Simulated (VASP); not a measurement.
Runs of VASP 6.6.1 on CoO. The structure is that of space group Fm-3m (No. 225), or close to it. The cells are those of the table. 

| cell | gap on the mesh (eV) | pressure (GPa) | moment (μB) |
| --- | --- | --- | --- |
| a = 3.018 Å, angles 119.6, 119.6, 90.7°, 2 atoms | none | -21.8 | 2.82 |
| a = 2.937 Å, angles 119.6, 119.6, 90.7°, 2 atoms | none | -13.5 | 2.29 |
| a = 2.998 Å, angles 119.6, 119.6, 90.7°, 2 atoms | none | -19.5 | 2.74 |
| a = 2.958 Å, angles 119.6, 119.6, 90.7°, 2 atoms | none | -16.6 | 2.37 |
| a = 2.978 Å, angles 119.6, 119.6, 90.7°, 2 atoms | none | -18.2 | (b) |
| a = 3.057 Å, angles 119.6, 119.6, 90.7°, 2 atoms | none | -25.8 | 2.92 |
| a = 3.038 Å, angles 119.6, 119.6, 90.7°, 2 atoms | none | (a) | 2.88 |

Alike in all rows: task single point; level LDA; potentials or basis VASP PAW LDA potentials, release 64 (Co, O); spin collinear, ferromagnetic start; k mesh 11 × 11 × 11; cutoff (eV) 600; smearing methfessel-paxton 0.15 eV.

Q: Estimate the missing entries.

A: (a) -23.8; (b) 2.55.

Caveats: the cell stands under tension; a cell with one magnetic atom can't hold antiferromagnetic order, which such compounds often take; semilocal functionals often make such compounds metallic where correlation or magnetic order opens a gap, which also shifts bond lengths.

A gap of «none» marks levels without a gap at the run's occupations.

Time and hardware: 7 timed runs behind this (LDA single point; inputs of 2 atoms) took 1.8 to 2.4 min of wall time each (median 2 min), on one MPI rank of Intel Xeon 8259CL. Launch command: `mpirun -np 1 vasp_std > vasp.out`. The hosts were shared, so the times are rough.
